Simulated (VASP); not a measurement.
A run of VASP 6.6.1 is set up as follows.

INCAR

```
SYSTEM = H2C
PREC = Accurate ; ENCUT = 520
EDIFF = 1E-6 ; ISMEAR = 0
SIGMA = 0.005 ; LREAL = .False.
LASPH = .True. ; NELM = 200
ALGO = Normal ; ISIF = 2
LWAVE = .False. ; LCHARG = .False.
ISPIN = 2 ; MAGMOM = 2 0 0
LORBIT = 11 ; GGA = PS
NBANDS = 14 ; ISYM = 0
GGA_COMPAT = .False. ; NELMDL = -8
```

The input KPOINTS:

```
Automatic mesh
0
Gamma
  1 1 1
  0 0 0
```

Contents of POSCAR:

```
H2C
1.0
   15.0000000000      0.0000000000      0.0000000000
    0.0000000000     15.5000000000      0.0000000000
    0.0000000000      0.0000000000     16.0000000000
C H
1 2
Direct
    0.4995895506      0.4995904259      0.4830331271
    0.5674571907      0.5014241969      0.5070257085
    0.4329532587      0.4989853772      0.5099411644
```

Potentials or basis: VASP PAW PBE potentials, release 64 (C, H).

Launch:

```bash
$ cat potpaw_PBE.64/C/POTCAR potpaw_PBE.64/H/POTCAR > POTCAR
$ mpirun -np 1 vasp_gam > vasp.out
```

Q: Predict the gap between the frontier levels.

A: 2.47 eV.

Q: Predict the net moment.

A: 2.00 μB per cell.

Q: Predict the site moments.

A: C +0.94; H +0.01 μB.

Q: Predict the largest force.

A: 0.025 eV/Å.

Forces in eV/Å, atoms in the order of the input:
```
C    0.000  0.000 -0.009
H    0.024  0.000  0.004
H   -0.024  0.000  0.005
```

Caveat: the PAW data sets were made with another functional, which shifts forces and pressure a little.

The PBEsol single point behind this (3 atoms in its input) took 10 min of wall time on one MPI rank of Intel Xeon (Emerald Rapids). The host was shared, so the time is rough.
